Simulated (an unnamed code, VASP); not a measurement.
Al4NF: VASP beside the unnamed code

```xyz
6
Lattice="3.4089 0.0000 0.0000 0.0000 3.4089 0.0000 0.0000 0.0000 5.8758" Properties=species:S:1:pos:R:3 pbc="T T T"
Al    1.7045    0.0000    0.0000
Al    0.0000    1.7045    0.0000
Al    0.0000    0.0000    1.6276
Al    0.0000    0.0000    4.2482
N     0.0000    0.0000    0.0000
F     1.7045    1.7045    2.9379
```

Change from the starting cell: species swapped into the RbAlF4 type (P4/mmm, No. 123).

Alike in both runs: task single point; functional PBE; k mesh 6 × 6 × 4; occupations gaussian, width 0.1 eV; no spin polarisation.

|  | VASP | unnamed code |
| --- | --- | --- |
| version | VASP 6.6.1 | unnamed code |
| potentials or method | VASP PAW PBE potentials, release 64 (Al, N, F) | scalar-relativistic, plane waves, PAW |
| plane-wave cutoff (eV) | 520 | 420 |
| valence electrons in the cell | 24 | 24 |

|  | VASP | unnamed code | unnamed code less VASP |
| --- | --- | --- | --- |
| gap on the k mesh at the Fermi level (eV) | none | none | - |
| rms of the force components (eV/Å) | 4.208 | 4.180 | -0.0277 |

Atom by atom the forces differ by 0.028 eV/Å (rms over components). A gap of «none» marks a metal or a gap that the smearing closes.

How long it took:

|  | VASP | unnamed code |
| --- | --- | --- |
| wall time | not given | 5.7 s |
| run on | 1 core | 1 thread |
| processor | AMD EPYC 7R43 (Zen 3) | Intel Xeon at 2.5 GHz (Skylake/Cascade Lake) |
| launch command | `mpirun -np 1 vasp_std > vasp.out` | `dft run input.yaml --threads 1 --pin off --max-ram 2560MiB --backend cpu --events-out ev --progress --plain --runs-dir out` |

Each time is that of a single run on a host shared with other jobs, which can slow it. A run may also have computed things that aren't shown. The unnamed code was a development build. These times show the scale of the cost.
